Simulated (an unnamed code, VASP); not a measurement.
C in VASP and in the unnamed code

```xyz
2
Lattice="1.6954 0.0000 0.0000 -0.8477 1.4682 0.0000 0.0000 0.0000 6.0523" Properties=species:S:1:pos:R:3 pbc="T T T"
C     0.0000    0.9788    1.5131
C     0.8477    0.4894    4.5392
```

Alike in both runs: functional LDA; k mesh 17 × 17 × 9; occupations fermi-dirac, width 0.1 eV; no spin polarisation.

The unnamed code relaxed the structure, and its values are those at the end. VASP's run is a single point on that final structure, the one shown.

|  | VASP | unnamed code |
| --- | --- | --- |
| version | VASP 6.6.1 | unnamed code |
| potentials or method | VASP PAW LDA potentials, release 64 (C), cutoff 520 eV | plane waves (420 eV) with PAW, scalar-relativistic |
| valence electrons in the cell | 8 | 8 |

|  | VASP | unnamed code | unnamed code less VASP |
| --- | --- | --- | --- |
| pressure (GPa) | 0.3 | 0.0 | -0.35 |

LDA's correlation is that of Perdew and Zunger in VASP and of Perdew and Wang (1992) in the unnamed code.
